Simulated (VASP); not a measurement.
The system is Si3N4.

```
Si N
1.0
     7.60440    0.00000    0.00000
    -3.80220    6.58560    0.00000
     0.00000    0.00000    2.90630
Si N
6 8
Direct
  0.76798 0.17409 0.25000
  0.59389 0.76798 0.75000
  0.82591 0.59389 0.25000
  0.23202 0.82591 0.75000
  0.40611 0.23202 0.25000
  0.17409 0.40611 0.75000
  0.02997 0.32988 0.25000
  0.70009 0.02997 0.75000
  0.67012 0.70009 0.25000
  0.97003 0.67012 0.75000
  0.29991 0.97003 0.25000
  0.32988 0.29991 0.75000
  0.66667 0.33333 0.25000
  0.33333 0.66667 0.75000
```

Base run:

```yaml
Program: VASP 6.6.1
Functional: PBE
Potentials_or_basis: VASP PAW PBE potentials, release 64 (Si, N)
Cutoff: 520 eV
k_mesh: 4 × 4 × 10
Occupations: fermi-dirac, width 0.02 eV
Spin: no spin polarisation
```

Its results: band gap on the k mesh 4.33 eV (least direct gap 4.52 eV); pressure 5.2 GPa; largest force 0.015 eV/Å.

**Question.** The run is repeated on the same cell with these changes: functional from PBE to r2SCAN; further incar settings from ALGO = Normal; EDIFF = 1e-06; NBANDS = 45 to ALGO = Normal; EDIFF = 1e-08; NBANDS = 45. What comes out?

**Answer.** Band gap on the k mesh 4.99 eV (least direct gap 5.19 eV); pressure -0.3 GPa; largest force 0.042 eV/Å.

Caveats: the cell stands under pressure (at least some runs); the PAW data sets were made with another functional, which shifts forces and pressure a little (at least some runs).

A k mesh can miss the band edges.

Of two timed runs behind this (inputs of 14 atoms), the shorter took 89 s of wall time and the longer 6.4 min, on one MPI rank of Intel Xeon 6975P-C (Granite Rapids). For example: PBE single point, 89 s. Launch command: `mpirun -np 1 vasp_std > vasp.out`. The hosts were shared, so the times are rough.
